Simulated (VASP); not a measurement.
# Hf2MgO (P6/mmm) in VASP: relaxation of cell and atoms with PBE

Aim: the relaxation of cell and atoms of Hf2MgO with PBE.

Everything below comes from runs of VASP 6.6.1. Logs are shortened: lines on timing, memory, paths and dates and some standing lists are left out, and cuts for length are marked.

## 1. The cell of the first run

Symmetry: P6/mmm, No. 191, hexagonal system. The conventional cell has a = 4.961 Å, b = 4.961 Å, c = 3.629 Å, α = 90.00°, β = 90.00°, γ = 120.00°. Mg (site symmetry 6/mmm) has 2 O at 1.81 Å within 2.4 Å. Within 3.8 Å of Hf (site symmetry -6m2) lie 5 Hf at 2.86 to 3.63 Å and 3 O at 2.86 Å and 6 Mg at 3.39 Å. O (site symmetry 6/mmm) has 2 Mg at 1.81 Å within 2.4 Å.

## 2. Relaxation of cell and atoms, PBE

File INCAR:

```
SYSTEM = Hf2MgO
PREC = Accurate
ENCUT = 600
EDIFF = 1E-7
ISMEAR = 0
SIGMA = 0.1
LREAL = .FALSE.
LASPH = .TRUE.
NELM = 120
ALGO = Normal
ISIF = 3
LWAVE = .FALSE.
LCHARG = .FALSE.
GGA = PE
IBRION = 2
NSW = 100
EDIFFG = -0.01
GGA_COMPAT = .FALSE.
NELMIN = 4
```

File KPOINTS:

```
regular mesh
0
G
  12 12 12
  0 0 0
```

File POSCAR:

```
Hf2MgO
1.0
    4.9611315326      0.0000000000      0.0000000000
   -2.4805657663      4.2964659388      0.0000000000
    0.0000000000      0.0000000000      3.6288001233
Mg Hf O
1 2 1
Direct
    0.0000000000      0.0000000000      0.5000000000
    0.3333333333      0.6666666667      0.0000000000
    0.6666666667      0.3333333333      0.0000000000
    0.0000000000      0.0000000000      0.0000000000
```

Potentials or basis: VASP PAW PBE potentials, release 64 (Mg, Hf_pv, O).

The run is started by

```console
$ cat potpaw_PBE.64/Mg/POTCAR potpaw_PBE.64/Hf_pv/POTCAR potpaw_PBE.64/O/POTCAR > POTCAR
$ mpirun -np 1 vasp_std > vasp.out
```

OUTCAR:

```text
SYSTEM = Hf2MgO
   PREC = Accurate
   ENCUT = 600
   EDIFF = 1E-7
   ISMEAR = 0
   LREAL = .FALSE.
   LASPH = .TRUE.
   NELM = 120
   ISIF = 3
   GGA = PE
   IBRION = 2
   NSW = 100
   EDIFFG = -0.01
   NELMIN = 4

 ion  position               nearest neighbor table
   1  0.000  0.000  0.500-   4 1.81   4 1.81   2 3.39   2 3.39   3 3.39   3 3.39   3 3.39   3 3.39
                             2 3.39   2 3.39   3 3.39   3 3.39   2 3.39   2 3.39
   2  0.333  0.667  0.000-   4 2.86   3 2.86   3 2.86   4 2.86   4 2.86   3 2.86   1 3.39   1 3.39
                             1 3.39   1 3.39   1 3.39   1 3.39
   3  0.667  0.333  0.000-   2 2.86   4 2.86   2 2.86   4 2.86   4 2.86   2 2.86   1 3.39   1 3.39
                             1 3.39   1 3.39   1 3.39   1 3.39
   4  0.000  0.000  0.000-   1 1.81   1 1.81   3 2.86   2 2.86   3 2.86   2 2.86   3 2.86   2 2.86

  LATTYP: Found a hexagonal cell.
 ALAT       =     4.9611315326
 C/A-ratio  =     0.7314460621

  Lattice vectors:

 A1 = (   4.9611315326,   0.0000000000,   0.0000000000)
 A2 = (  -2.4805657663,   4.2964659388,   0.0000000000)
 A3 = (   0.0000000000,   0.0000000000,   3.6288001233)

Analysis of symmetry for initial positions (statically):
=====================================================================
 Subroutine PRICEL returns:
 Original cell was already a primitive cell.

 Routine SETGRP: Setting up the symmetry group for a
 hexagonal supercell.

 Subroutine GETGRP returns: Found 24 space group operations
 (whereof 24 operations were pure point group operations)
 out of a pool of 24 trial point group operations.

The static configuration has the point symmetry D_6h.

Analysis of symmetry for dynamics (positions and initial velocities):
=====================================================================
 Subroutine PRICEL returns:
 Original cell was already a primitive cell.

 Routine SETGRP: Setting up the symmetry group for a
 hexagonal supercell.

 Subroutine GETGRP returns: Found 24 space group operations
 (whereof 24 operations were pure point group operations)
 out of a pool of 24 trial point group operations.

The dynamic configuration has the point symmetry D_6h.

 Subroutine INISYM returns: Found 24 space group operations
 (whereof 24 operations are pure point group operations),
 and found     1 'primitive' translations

----------------------------------------------------------------------------------------
[... 107 lines left out ...]
   PSTRESS=    0.0 pullay stress
   NELECT =      28.0000    total number of electrons
   NUPDOWN=      -1.0000    fix difference up-down
   EMIN   =  10.00;   EMAX   =-10.00  energy-range for DOS
   EFERMI =   0.00;   METHOD = LEGACY
   ISMEAR =     0;   SIGMA  =   0.10  broadening in eV -4-tet -1-fermi 0-gaus
   EFERMI_NEDOS =   21; number of points for ismear=-14 and -15
   IALGO  =     38    algorithm
   IMIX   =      4    mixing-type and parameters
     AMIX     =   0.40;   BMIX     =  1.00
     AMIX_MAG =   1.60;   BMIX_MAG =  1.00
  volume/ion in A,a.u.               =      19.34       130.49
  Fermi-wavevector in a.u.,A,eV,Ry     =   1.166745  2.204828 18.521514  1.361293
  Thomas-Fermi vector in A             =   2.303254
   LORBIT       =      0    0 simple, 1 ext, 2 COOP (PROOUT), +10 PAW based schemes
   GGA     = PE    functional components
   LHFCALC =     F    Hartree Fock is set to
   AEXX    =    0.0000 exact exchange contribution
   IVDW    =     0    specifies the selected vdW correction
   LEPSILON=     F    determine dielectric tensor
   LRPA    =     F    only Hartree local field effects (RPA)
 conjugate gradient relaxation of ions
 non-spin polarized calculation
 Gauss-broadening in eV      SIGMA  =   0.10
  energy-cutoff  :      600.00
  volume of cell :       77.35
 maximum number of plane-waves:      2604
 NGX is ok and might be reduce to    40
   NGX = 19   NGY = 19   NGZ = 15

--------------------------------------- Ionic step        1  -------------------------------------------

 number of electron      28.0000002 magnetization

 Free energy of the ion-electron system (eV)
  ---------------------------------------------------
  ext. energy  EPLUGINS =         0.00000000
  ---------------------------------------------------
  free energy    TOTEN  =       -26.74294843 eV

  energy without entropy =      -26.72003770  energy(sigma->0) =      -26.73149306

------------------------ aborting loop because EDIFF is reached ----------------------------------------

  FORCE on cell =-STRESS in cart. coord.  units (eV):
  Direction    XX          YY          ZZ          XY          YZ          ZX
  --------------------------------------------------------------------------------------
  -------------------------------------------------------------------------------------
  Total       -0.2374142     -0.2374142      0.0304362      0.0000000      0.0000000     -0.0000000
  in kB       -4.9177005     -4.9177005      0.6304437      0.0000000      0.0000000     -0.0000000
  external PRESSURE =      -3.0683191 kB  Pullay stress =       0.0000000 kB
[... 139 lines left out ...]
--------------------------------------- Ionic step        5  -------------------------------------------

 number of electron      28.0000002 magnetization

 Free energy of the ion-electron system (eV)
  ---------------------------------------------------
  ext. energy  EPLUGINS =         0.00000000
  ---------------------------------------------------
  free energy    TOTEN  =       -26.74371459 eV

  energy without entropy =      -26.72112994  energy(sigma->0) =      -26.73242226

 E-fermi :   3.7863     XC(G=0): -10.3267

 val. band max:        3.7812710546   @ k =   0.4167   0.1667   0.2500
 cond. band min:       3.7880622284   @ k =   0.2500   0.0833   0.1667
 fundamental gap:      0.0067911739
 Fermi energy:         3.7863352560

 k-point     1 :       0.0000    0.0000    0.0000
  band No.  band energies     occupation
      1     -27.5290      2.00000
      2     -27.5290      2.00000
      3     -27.1642      2.00000
      4     -26.9930      2.00000
      5     -26.8334      2.00000
      6     -26.8334      2.00000
[... 481 lines left out ...]
      5     -26.9543      2.00000
      6     -26.7830      2.00000
[... 10 lines left out ...]
     17       5.1140      0.00000
     18       5.5512      0.00000

 [... further k-points ...]

------------------------ aborting loop because EDIFF is reached ----------------------------------------

  FORCE on cell =-STRESS in cart. coord.  units (eV):
  Direction    XX          YY          ZZ          XY          YZ          ZX
  --------------------------------------------------------------------------------------
  -------------------------------------------------------------------------------------
  Total       -0.0012193     -0.0012193      0.0015886      0.0000000     -0.0000000      0.0000000
  in kB       -0.0253920     -0.0253920      0.0330844      0.0000000     -0.0000000      0.0000000
  external PRESSURE =      -0.0058998 kB  Pullay stress =       0.0000000 kB
[... 19 lines left out ...]
  FREE ENERGIE OF THE ION-ELECTRON SYSTEM (eV)
  ---------------------------------------------------
  free  energy   TOTEN  =       -26.7437145877 eV

  energy  without entropy=      -26.7211299388  energy(sigma->0) =      -26.73242226

 reached required accuracy - stopping structural energy minimisation
```

Wall time 13 min (1 thread of Intel Xeon 8259CL, shared host); peak memory 0.41 GiB.

Results:

* Free energy: -26.7437 eV
* Relaxed volume: 19.23 Å³/atom
* Relaxed cell: a = 4.946 Å, b = 4.946 Å, c = 3.632 Å, α = 90.00°, β = 90.00°, γ = 120.00°
* Space group after relaxing (to 0.05 Å): P6/mmm (No. 191)
* Energy gained by relaxing: 0.2 meV/atom
* Ionic steps: 5
* Pressure after relaxing: 0.0 GPa
* Band gap on the k mesh: zero (band 14 reaches 4.35 eV, above the bottom of band 15 at 3.31 eV)

The path:
```
step  energy change (eV)  largest force (eV/Å)  pressure (GPa)  volume (Å³)
   1              0.0000                0.0000           -0.31        77.35
   2             -0.0007                0.0000            0.03        76.93
   3             -0.0007                0.0000            0.05        76.90
   4             -0.0008                0.0000           -0.04        76.96
   5             -0.0008                0.0000            0.00        76.93
```

Final structure:
```yaml
crystal:
  lattice:
    - [4.94554, 0.00000, 0.00000]
    - [-2.47277, 4.28296, 0.00000]
    - [0.00000, 0.00000, 3.63207]
  atoms:
    - { symbol: Mg, position: [0.00000, 0.00000, 0.50000] }
    - { symbol: Hf, position: [0.33333, 0.66667, 0.00000] }
    - { symbol: Hf, position: [0.66667, 0.33333, 0.00000] }
    - { symbol: O, position: [0.00000, 0.00000, 0.00000] }
```

Levels at points of the mesh, in eV from the Fermi level:
| k point | band 11 | band 12 | band 13 | band 14 | band 15 | band 16 | band 17 | band 18 |
| --- | --- | --- | --- | --- | --- | --- | --- | --- |
| (0.00, 0.00, 0.00) | -4.55 | -0.57 | 0.55 | 0.57 | 0.57 | 1.39 | 1.39 | 2.47 |
| (0.50, 0.00, 0.00) | -2.48 | -2.06 | -0.99 | -0.07 | 0.81 | 0.91 | 1.17 | 1.77 |
| (0.00, 0.00, 0.50) | -2.47 | -0.83 | -0.83 | -0.75 | 1.25 | 1.25 | 1.26 | 1.26 |
| (0.50, 0.00, 0.50) | -1.67 | -1.17 | -1.07 | -0.97 | 0.36 | 0.44 | 2.42 | 3.27 |

Caveat: spin-orbit coupling is left out, which moves the levels of the heavy elements.
